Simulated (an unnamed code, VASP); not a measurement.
## One calculation of Zn, two programs

```
Zn
1.0
     2.61436    0.00000    0.00000
    -1.30718    2.26410    0.00000
     0.00000    0.00000    4.87316
Zn
2
Cartesian
  0.0000 1.5094 1.2183
  1.3072 0.7547 3.6549
```

Alike in both runs: task single point; functional PBE; k mesh 9 × 9 × 4; occupations gaussian, width 0.1 eV; no spin polarisation.

|  | VASP | unnamed code |
| --- | --- | --- |
| version | VASP 6.6.1 | unnamed code |
| potentials or method | VASP PAW PBE potentials, release 64 (Zn) | scalar-relativistic, plane waves, PAW |
| plane-wave cutoff (eV) | 500 | 420 |
| valence electrons in the cell | 24 | 24 |

```tsv
	VASP	unnamed code	unnamed code less VASP
gap on the k mesh at the Fermi level (eV)	none	none	-
pressure (GPa)	4.3	3.9	-0.41
traceless stress, the component that is largest in VASP (GPa)	-1.69	-1.42	+0.274
```

A gap of «none» marks a metal or a gap that the smearing closes. With one functional, cell and mesh, what is left measures potentials, basis and numerics.

Time and hardware:

|  | VASP | unnamed code |
| --- | --- | --- |
| wall time | not given | 4.6 s |
| run on | 1 core | 4 threads |
| processor | Intel Xeon 6975P-C (Granite Rapids) | Intel Xeon Platinum 8259CL (Skylake/Cascade Lake) |
| launch command | `mpirun -np 1 vasp_std > vasp.out` | `dft run input.yaml --threads 4 --pin off --max-ram 10240MiB --backend cpu --events-out ev --progress --plain --runs-dir out` |

Each time is that of a single run on a host shared with other jobs, which can slow it. A run may also have computed things that aren't shown. The unnamed code was a development build. These times show the scale of the cost.
